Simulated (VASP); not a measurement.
Write the native input for VASP 6.6.1 that does the following.

| Quantity | Value |
| --- | --- |
| Task | single point |
| Functional | PBEsol |
| Potentials or basis | VASP PAW PBE potentials, release 64 (Al) |
| Cutoff | 500 eV |
| k mesh | 14 × 14 × 14 |
| Occupations | fermi-dirac, width 0.05 eV |
| Spin | no spin polarisation |
| Dipole correction | no |
| Further INCAR settings | ALGO = Normal; EDIFF = 1e-06; NBANDS = 8 |

The structure of Al lies in POSCAR:

```
Al
1.0
    0.0000000000      2.0239800000      1.9632606000
    2.0239800000      0.0000000000      1.9632606000
    2.0239800000      2.0239800000      0.0000000000
Al
1
Direct
    0.0000000000      0.0000000000      0.0000000000
```

This cell differs from its parent crystal: zz strain of -3 %.

These files were run (other wordings do the same):

INCAR

```
PREC = Accurate
ENCUT = 500
EDIFF = 1E-6
ISMEAR = -1
SIGMA = 0.05
LREAL = False
LASPH = True
NELM = 120
ALGO = Normal
ISIF = 2
LWAVE = False
LCHARG = False
GGA = PS
NBANDS = 8
GGA_COMPAT = False
```

KPOINTS

```
regular mesh
0
Gamma
  14 14 14
```

Potentials or basis: VASP PAW PBE potentials, release 64 (Al).

Launch:

```console
$ cat potpaw_PBE.64/Al/POTCAR > POTCAR
$ mpirun -np 1 vasp_std > vasp.out
```

It gave:

```yaml
Pressure: 0.5 GPa
Band_gap_on_the_k_mesh: zero (an odd number of electrons rules out a gap without spin polarisation)
```

Caveat: the cell differs from its parent crystal (zz strain of -3 %); the PAW data sets were made with another functional, which shifts forces and pressure a little.

Run time: 18 s on 1 thread of Intel Xeon 8481C, with other jobs on the host, peak memory 0.15 GiB.
